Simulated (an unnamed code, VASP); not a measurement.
# One calculation of SnSe2, two programs

INCAR

```
SYSTEM = SnSe2
PREC     = Accurate       ! precision mode
ENCUT    = 520            ! plane-wave cutoff, eV
EDIFF    = 1E-7           ! SCF threshold, eV
ISMEAR   = 0              ! smearing method
SIGMA    = 0.05           ! smearing width, eV
LREAL    = .False.        ! projectors in reciprocal space
LASPH    = .True.         ! aspherical terms in the spheres
NELM     = 80             ! most SCF steps
ALGO     = Normal         ! electronic algorithm
ISIF     = 2              ! what is computed and relaxed
LWAVE    = .False.        ! write WAVECAR
LCHARG   = .False.        ! write CHGCAR
GGA      = PE             ! functional
NBANDS   = 20             ! bands
```

The input KPOINTS:

```
Automatic mesh
0
Gamma
  12 12 4
  0 0 0
```

The input POSCAR:

```
SnSe2
1.0
    3.8717468171      0.0000000000      0.0000000000
   -1.9358734086      3.3530311007      0.0000000000
    0.0000000000      0.0000000000      6.9880221146
Sn Se
1 2
Direct
    0.0000000000      0.0000000000      0.0000000000
    0.3318157860      0.6636315719      0.2271106275
    0.6651491193      0.3302982386      0.7708120081
```

Input for the unnamed code:

```yaml
crystal:
  lattice:
    - [3.8717468171, 0.0, 0.0]
    - [-1.9358734086, 3.3530311007, 0.0]
    - [0.0, 0.0, 6.9880221146]
  atoms:
    - { symbol: Sn, position: [0.0, 0.0, 0.0] }
    - { symbol: Se, position: [0.331815786, 0.6636315719, 0.2271106275] }
    - { symbol: Se, position: [0.6651491193, 0.3302982386, 0.7708120081] }
basis:
  ecutwfc: 420
kpoints:
  mp_grid: { grid: [12, 12, 4] }
hamiltonian:
  xc: pbe
scf:
  occupations: { method: gaussian, width: 0.05 }
output:
  forces: true
  stress: true
  eigenvalues: true
  write_density: true
  write_potential: true
  elf: true
  volumetric_format: npy
```

Change from the starting cell: all Se atoms moved +0.013 Å, as atom 2 towards its neighbour atom 1 (Sn) at 2.746 Å.

Alike in both runs: task single point; functional PBE; k mesh 12 × 12 × 4; occupations gaussian, width 0.05 eV; no spin polarisation.

|  | VASP | unnamed code |
| --- | --- | --- |
| version | VASP 6.6.1 | unnamed code |
| potentials or method | VASP PAW PBE potentials, release 64 (Sn_d, Se) | scalar-relativistic, plane waves, PAW |
| plane-wave cutoff (eV) | 520 | 420 |
| valence electrons in the cell | 26 | 46 |

The unnamed code gave:

* gap on the k mesh at the Fermi level (eV): 0.70
* least direct gap on the mesh (eV): 1.08
* pressure (GPa): 0.0
* rms of the force components (eV/Å): 0.047

Question: Which values does VASP return?

Answer: gap on the k mesh at the Fermi level (eV): 0.70; least direct gap on the mesh (eV): 1.08; pressure (GPa): 0.1; rms of the force components (eV/Å): 0.048.

Atom by atom the forces differ by 0.006 eV/Å (rms over components). VASP's potentials hold 26 valence electrons a cell and the unnamed code's 46, so a difference there can come from the potentials and not from the codes.

Cost of the runs:

- unnamed code: 48 s of wall time on 1 thread of an Arm Neoverse V2, started by `dft run input.yaml --threads 1 --pin off --max-ram 2560MiB --backend cpu --events-out ev --progress --plain --runs-dir out`.

Each run was timed once on a host shared with other jobs, which can slow it. A time includes anything else that the run computed. The unnamed code was a development build. These times show the scale of the cost.
